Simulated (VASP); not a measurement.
Crystal: Li4Si.

```
Li Si
1.0
     2.46415    1.42268    3.20274
    -2.46415    1.42268    3.20274
     0.00000   -2.84536    3.20274
Li Si
4 1
Direct
  0.32523 0.32523 0.32523
  0.70209 0.09100 0.70209
  0.70209 0.70209 0.09100
  0.09100 0.70209 0.70209
  0.03951 0.03951 0.03951
```

The cell was generated, and may not be a known phase.

| Quantity | Value |
| --- | --- |
| Program | VASP 6.6.1 |
| Task | relaxation of cell and atoms |
| Functional | PBE |
| Potentials or basis | VASP PAW PBE potentials, release 64 (Li_sv, Si) |
| Cutoff | 750 eV |
| k mesh | 4 × 4 × 4 |
| Occupations | gaussian, width 0.2 eV |
| Spin | no spin polarisation |

At the start: pressure 11.0 GPa; volume 13.47 Å³/atom.

**Question.** Where does the relaxation end?

**Answer.** Over 8 steps the energy falls by 343.3 meV/atom and the volume is 16.00 Å³/atom (+18.7 %); space group R3m (No. 160, to 0.1 Å) before and after.

Step by step:
| step | energy change (eV) | largest force (eV/Å) | pressure (GPa) | volume (Å³) |
| --- | --- | --- | --- | --- |
| 1 | 0.0000 | 3.0147 | 11.03 | 67.37 |
| 2 | -1.3489 | 1.1863 | 1.54 | 76.82 |
| 3 | -1.4713 | 1.0945 | -0.99 | 82.50 |
| 4 | -1.4723 | 1.1021 | -0.84 | 82.06 |
| 5 | -1.5713 | 0.8161 | -0.71 | 81.49 |
| 6 | -1.6993 | 0.4533 | 0.13 | 79.79 |
| 7 | -1.7153 | 0.1249 | 0.00 | 79.94 |
| 8 | -1.7163 | 0.0375 | -0.02 | 79.98 |

Final structure:
```cif
data_structure
_symmetry_space_group_name_H-M 'P 1'
_symmetry_Int_Tables_number 1
_cell_length_a 4.5724
_cell_length_b 4.5724
_cell_length_c 4.5724
_cell_angle_alpha 68.700
_cell_angle_beta 68.700
_cell_angle_gamma 68.700
_cell_volume 79.98
loop_
_atom_site_label
_atom_site_type_symbol
_atom_site_fract_x
_atom_site_fract_y
_atom_site_fract_z
_atom_site_occupancy
Li1 Li 0.29197 0.29197 0.29197 1
Li2 Li 0.67856 0.15949 0.67856 1
Li3 Li 0.67856 0.67856 0.15949 1
Li4 Li 0.15949 0.67856 0.67856 1
Si1 Si 0.05133 0.05133 0.05133 1
```

Caveat: the k points lie up to 0.38 Å⁻¹ apart in the final cell; the volume moved by over 15 % at a fixed basis, so the end points are rough; the relaxation stopped at a loose force limit of 0.08 eV/Å, so its end isn't a converged minimum.

The PBE cell relaxation behind this (5 atoms in its input) took 1.8 min of wall time on one MPI rank of Intel Xeon 8481C. The command was `mpirun -np 1 vasp_std > vasp.out`. The host was shared with other jobs, which can slow a run.
